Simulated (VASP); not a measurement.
# Si3Ge (P1) in VASP: further runs, part 2 of 2

VASP 6.6.1.

### 3 Single point, PBEsol

The input, INCAR:

```
SYSTEM = Si3Ge
PREC = Accurate
ENCUT = 520
EDIFF = 1E-6
ISMEAR = -1
SIGMA = 0.069
LREAL = Auto
LASPH = .True.
NELM = 100
ALGO = Normal
ISIF = 2
LWAVE = .False.
LCHARG = .False.
GGA = PS
NBANDS = 66
```

The input, KPOINTS:

```
regular mesh
0
Gamma
  2 2 2
  0 0 0
```

The input, POSCAR:

```
Si3Ge
1.0
    7.7761932354      0.0000000000      0.0000000000
    0.0000000000      7.7761932354      0.0000000000
    0.0000000000      0.0000000000      5.4836775972
Si Ge
12 4
Direct
    0.2701770566      0.0105687960      0.7212342319
    0.2428780951      0.2501491335      0.0177005300
   -0.0095530033      0.2353677364      0.2454987508
    0.2526012331      0.4906778786      0.7597062238
    0.2470134090      0.7585730989     -0.0166982829
    0.0019424672      0.7539046192      0.2475787418
    0.7426105326     -0.0271998128      0.7779405197
    0.7442214751      0.2422968338     -0.0346236621
    0.4758425991      0.2717985441      0.2473407628
    0.7663595566      0.4985817459      0.7515334239
    0.7378732532      0.7338310440      0.0399168252
    0.4949469340      0.7496715711      0.2395213753
   -0.0046133113     -0.0103513374      0.5141790249
    0.0041450873      0.4896583566      0.4821406717
    0.5198704402      0.0181498833      0.4761910148
    0.4933919315      0.5148314707      0.5287850988
```

Potentials or basis: VASP PAW PBE potentials, release 64 (Si, Ge_d).

On the command line:

```sh
> cat potpaw_PBE.64/Si/POTCAR potpaw_PBE.64/Ge_d/POTCAR > POTCAR
> mpirun -np 1 vasp_std > vasp.out
```

OUTCAR:

```text
SYSTEM = Si3Ge
   PREC = Accurate
   ENCUT = 520
   EDIFF = 1E-6
   ISMEAR = -1
   LREAL = Auto
   LASPH = .True.
   NELM = 100
   ISIF = 2
   GGA = PS

 ion  position               nearest neighbor table
   1  0.270  0.011  0.721-  15 2.36  13 2.43   5 2.44   2 2.48
   2  0.243  0.250  0.018-   9 2.21   3 2.33   4 2.35   1 2.48
   3  0.990  0.235  0.245-   2 2.33  14 2.37  13 2.41   8 2.46
   4  0.253  0.491  0.760-  16 2.27   2 2.35   5 2.42  14 2.46
   5  0.247  0.759  0.983-  12 2.39   6 2.39   4 2.42   1 2.44
   6  0.002  0.754  0.248-  13 2.35  11 2.35   5 2.39  14 2.42
[... 8 lines left out ...]
  15  0.520  0.018  0.476-   1 2.36   9 2.36   7 2.42  12 2.47
  16  0.493  0.515  0.529-   4 2.27  12 2.42   9 2.44  10 2.45

  LATTYP: Found a simple tetragonal cell.
 ALAT       =     7.7761932354
 C/A-ratio  =     0.7051879282

  Lattice vectors:

 A1 = (   7.7761932354,   0.0000000000,   0.0000000000)
 A2 = (   0.0000000000,   7.7761932354,   0.0000000000)
 A3 = (   0.0000000000,   0.0000000000,   5.4836775972)

[... 188 lines left out ...]
 cond. band min:       5.7935822352   @ k =   0.0000   0.0000   0.0000
 fundamental gap:      0.2279741509
 Fermi energy:         5.6899477777

 k-point     1 :       0.0000    0.0000    0.0000
  band No.  band energies     occupation
      1     -18.7217      2.00000
      2     -18.7137      2.00000
      3     -18.7112      2.00000
      4     -18.7027      2.00000
      5     -18.6958      2.00000
      6     -18.6916      2.00000
[... 525 lines left out ...]
     63       9.8155      0.00000
     64       9.9751      0.00000
 [bands above 64 left out]

------------------------ aborting loop because EDIFF is reached ----------------------------------------

  FORCE on cell =-STRESS in cart. coord.  units (eV):
  Direction    XX          YY          ZZ          XY          YZ          ZX
  --------------------------------------------------------------------------------------
  -------------------------------------------------------------------------------------
  Total        3.1216074     -1.5657281     -3.4645869      0.5618777     -0.7474872     -1.8027561
  in kB       15.0828310     -7.5652089    -16.7400226      2.7148532     -3.6116726     -8.7104695
  external PRESSURE =      -3.0741335 kB  Pullay stress =       0.0000000 kB

 VOLUME and BASIS-vectors are now :
 -----------------------------------------------------------------------------
  energy-cutoff  :      520.00
  volume of cell :      331.59
      direct lattice vectors                 reciprocal lattice vectors
     7.776193235  0.000000000  0.000000000     0.128597627  0.000000000  0.000000000
     0.000000000  7.776193235  0.000000000     0.000000000  0.128597627  0.000000000
     0.000000000  0.000000000  5.483677597     0.000000000  0.000000000  0.182359371

 POSITION                                       TOTAL-FORCE (eV/Angst)
 -----------------------------------------------------------------------------------
      2.10095      0.08218      3.95502        -0.796653     -0.176462      1.267652
      1.88867      1.94521      0.09706        -0.849561     -0.750090     -1.429326
      7.70191      1.83026      1.34624        -0.855859     -0.121796     -0.445953
      1.96428      3.81561      4.16598        -1.372157      0.654737      0.703313
      1.92082      5.89881      5.39211         0.070253     -0.125705     -0.258892
      0.01511      5.86251      1.35764         0.162117     -0.514163     -0.192972
[... 8 lines left out ...]
      4.04261      0.14114      2.61128        -0.034152     -0.857421     -0.028913
      3.83671      4.00343      2.89969         1.300948     -0.178615     -0.940756
 -----------------------------------------------------------------------------------
    total drift:                                0.001830      0.000232      0.002632

  FREE ENERGIE OF THE ION-ELECTRON SYSTEM (eV)
  ---------------------------------------------------
  free  energy   TOTEN  =       -86.7286551616 eV

  energy  without entropy=      -86.7028405400  energy(sigma->0) =      -86.71574785
```

OSZICAR:

```text
N       E                     dE             d eps       ncg     rms          rms(c)
DAV:   1     0.101774483595E+04    0.10177E+04   -0.43387E+04  1374   0.258E+03
DAV:   2     0.119261237801E+03   -0.89848E+03   -0.85606E+03  1056   0.813E+02
DAV:   3    -0.726578796180E+02   -0.19192E+03   -0.18449E+03  1168   0.197E+02
DAV:   4    -0.878871677572E+02   -0.15229E+02   -0.14996E+02  1320   0.636E+01
DAV:   5    -0.883849909240E+02   -0.49782E+00   -0.49566E+00  1264   0.118E+01    0.129E+01
DAV:   6    -0.872287503046E+02    0.11562E+01   -0.78822E-01  1262   0.363E+00    0.755E+00
DAV:   7    -0.867226043795E+02    0.50615E+00   -0.11770E+00  1224   0.364E+00    0.571E-01
DAV:   8    -0.867270280473E+02   -0.44237E-02   -0.11775E-01  1294   0.224E+00    0.430E-01
DAV:   9    -0.867282675723E+02   -0.12395E-02   -0.74252E-03  1264   0.465E-01    0.210E-01
DAV:  10    -0.867285787430E+02   -0.31117E-03   -0.11372E-03  1198   0.226E-01    0.743E-02
DAV:  11    -0.867286507451E+02   -0.72002E-04   -0.18601E-04  1296   0.731E-02    0.240E-02
DAV:  12    -0.867286550508E+02   -0.43057E-05   -0.27938E-05  1244   0.439E-02    0.775E-03
DAV:  13    -0.867286551616E+02   -0.11078E-06   -0.57599E-06  1172   0.163E-02
   1 F= -.86728655E+02 E0= -.86715748E+02  d E =-.258146E-01
```

It took 1.9 min on 1 thread of AMD EPYC 9R45 (Zen 5), shared host; peak memory 0.38 GiB.

Results:

```
Free energy            : -86.7287 eV
Pressure               : -0.3 GPa
Largest force          : 2.605 eV/Å
Band gap on the k mesh : 0.23 eV
```

Forces in eV/Å, atoms in the order of the input:
```
Si  -0.797 -0.176  1.268
Si  -0.850 -0.750 -1.429
Si  -0.856 -0.122 -0.446
Si  -1.372  0.655  0.703
Si   0.070 -0.126 -0.259
Si   0.162 -0.514 -0.193
Si   0.274  0.627 -0.703
Si  -0.457  0.071  1.681
Si   2.594  0.215  0.103
Si  -0.794  0.240  0.043
Si   1.767 -0.393 -1.576
Si  -1.785  0.407  1.223
Ge   0.196  0.419  0.352
Ge   0.579  0.483  0.204
Ge  -0.034 -0.857 -0.029
Ge   1.301 -0.179 -0.941
```

Caveat: the k points lie up to 0.57 Å⁻¹ apart; the atoms stand as in a frame of molecular dynamics; the PAW data sets were made with another functional, which shifts forces and pressure a little.

### 4 Single point, PBEsol

The input, INCAR:

```
SYSTEM = Si3Ge
PREC     = Accurate       ! precision mode
ENCUT    = 520            ! plane-wave cutoff, eV
EDIFF    = 1E-6           ! SCF threshold, eV
ISMEAR   = -1             ! smearing method
SIGMA    = 0.069          ! smearing width, eV
LREAL    = Auto         
LASPH    = .True.         ! aspherical terms in the spheres
NELM     = 60             ! most SCF steps
ALGO     = Normal         ! electronic algorithm
ISIF     = 2              ! what is computed and relaxed
LWAVE    = .False.        ! write WAVECAR
LCHARG   = .False.        ! write CHGCAR
GGA      = PS             ! functional
NBANDS   = 66             ! bands
```

KPOINTS is that of step 3.

The input, POSCAR:

```
Si3Ge
1.0
    7.7761932354      0.0000000000      0.0000000000
    0.0000000000      7.7761932354      0.0000000000
    0.0000000000      0.0000000000      5.4836775972
Si Ge
12 4
Direct
    0.2623346589      0.0129236758      0.7395391009
    0.2284882778      0.2331995805      0.0036346046
   -0.0251566537      0.2250230861      0.2481373086
    0.2328519811      0.4958171541      0.7771308441
    0.2340901190      0.7600461847     -0.0240395241
   -0.0028564105      0.7531375344      0.2549673965
    0.7484738128     -0.0204112726      0.7558086570
    0.7360587407      0.2358094693      0.0079386505
    0.5106508905      0.2771087259      0.2394998569
    0.7636064100      0.4986722787      0.7538063511
    0.7614382540      0.7326411301      0.0043197288
    0.4832193448      0.7599887016      0.2444082418
   -0.0041846954     -0.0117432781      0.5204915769
    0.0092174921      0.4881745971      0.4707740297
    0.5246771623      0.0217389145      0.4753352023
    0.4961210303      0.5157674043      0.5314072442
```

On the command line:

```sh
> cat potpaw_PBE.64/Si/POTCAR potpaw_PBE.64/Ge_d/POTCAR > POTCAR
> mpirun -np 1 vasp_std > vasp.out
```

It took 2 min on 1 thread of AMD EPYC 9R45 (Zen 5), shared host; peak memory 0.38 GiB.

It converged, with:

| Property | Result |
| --- | --- |
| Free energy | -86.7330 eV |
| Pressure | -0.3 GPa |
| Largest force | 2.724 eV/Å |
| Band gap on the k mesh | 0.21 eV |

Forces on the atoms (eV/Å):
```
Si   0.306 -0.914 -0.722
Si   0.773  1.307  1.018
Si   0.978  0.313  0.120
Si   0.397 -0.472 -0.652
Si   0.452  0.140  0.989
Si   0.556 -0.326 -0.551
Si  -0.198  0.396  1.025
Si   1.163  0.274 -2.183
Si  -2.597  0.092  0.817
Si   0.001 -1.163 -0.265
Si  -1.634  0.705  0.573
Si   0.711 -0.388 -0.455
Ge   0.652  0.525 -0.121
Ge  -0.304 -0.014  0.644
Ge  -1.132 -0.550  0.154
Ge  -0.125  0.073 -0.391
```

Stress tensor (GPa, compression positive):
```
-0.07 -0.45  0.05
-0.45  0.26  0.93
 0.05  0.93 -1.10
```

Levels at points of the mesh, in eV from the valence-band top:
| k point | band 50 | band 51 | band 52 | band 53 | band 54 | band 55 |
| --- | --- | --- | --- | --- | --- | --- |
| (0.00, 0.00, 0.00) | -0.33 | -0.17 | 0.00 | 0.21 | 0.40 | 0.47 |
| (0.50, 0.00, 0.00) | -1.72 | -0.58 | -0.34 | 0.75 | 1.07 | 1.46 |
| (0.00, 0.50, 0.00) | -1.65 | -0.43 | -0.12 | 0.84 | 0.98 | 1.45 |
| (0.50, 0.50, 0.00) | -1.90 | -1.83 | -1.72 | 0.66 | 0.83 | 0.93 |
| (0.00, 0.00, 0.50) | -1.14 | -1.12 | -0.98 | 0.58 | 0.67 | 0.78 |
| (0.50, 0.00, 0.50) | -1.70 | -1.57 | -1.36 | 1.56 | 1.80 | 1.82 |
| (0.00, 0.50, 0.50) | -1.65 | -1.52 | -1.33 | 1.47 | 1.85 | 1.91 |
| (0.50, 0.50, 0.50) | -1.28 | -1.19 | -1.17 | 1.71 | 1.95 | 2.02 |

Caveat: the k points lie up to 0.57 Å⁻¹ apart; the atoms stand as in a frame of molecular dynamics; the PAW data sets were made with another functional, which shifts forces and pressure a little.

### 5 The runs side by side

```csv
cell,gap on the mesh (eV),pressure (GPa),largest force (eV/Å)
"as given, atomic positions A",0.17,-0.2,1.95
"as given, atomic positions B",0.23,-0.3,2.60
"as given, atomic positions C",0.21,-0.3,2.72
```

Alike in all rows: task single point; level PBEsol; potentials or basis VASP PAW PBE potentials, release 64 (Si, Ge_d); no spin polarisation; k mesh 2 × 2 × 2; cutoff (eV) 520; smearing fermi-dirac 0.069 eV.

Caveats: all runs use coarse meshes; the atoms stand as in a frame of molecular dynamics; the PAW data sets were made with another functional, which shifts forces and pressure a little.

Total energies depend on the potentials used, so only differences within one code and one set of settings carry meaning.
